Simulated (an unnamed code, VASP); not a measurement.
**Sn in VASP and in the unnamed code**

```xyz
1
Lattice="-1.7520 1.7522 2.1504 1.7520 -1.7522 2.1504 1.7520 1.7522 -2.1504" Properties=species:S:1:pos:R:3 pbc="T T T"
Sn    0.0000    0.0000    0.0000
```

Alike in both runs: functional PBEsol; k mesh 16 × 16 × 16; occupations gaussian, width 0.1 eV; no spin polarisation.

The unnamed code relaxed the structure, and its values are those at the end. VASP's run is a single point on that final structure, the one shown.

|  | VASP | unnamed code |
| --- | --- | --- |
| version | VASP 6.6.1 | unnamed code |
| potentials or method | VASP PAW PBE potentials, release 64 (Sn_d) | scalar-relativistic, plane waves, PAW |
| plane-wave cutoff (eV) | 520 | 420 |
| valence electrons in the cell | 14 | 14 |

|  | VASP | unnamed code | unnamed code less VASP |
| --- | --- | --- | --- |
| gap on the k mesh at the Fermi level (eV) | none | none | - |
| pressure (GPa) | 0.0 | 0.0 | +0.02 |

VASP's potentials were made for PBE, not for PBEsol. A gap of «none» marks a metal or a gap that the smearing closes. With one functional, cell and mesh, what is left measures potentials, basis and numerics.

How long it took:

- unnamed code: 5.1 min of wall time on 1 thread of an Intel Xeon at 2.5 GHz (Skylake/Cascade Lake), started by `dft run input.yaml --threads 1 --pin off --max-ram 2560MiB --backend cpu --events-out ev --progress --plain --runs-dir out`.

Each run was timed once on a shared host, so it is rough. The unnamed code's time covers its whole relaxation, of 11 steps. The unnamed code was a development build. These times show the scale of the cost.
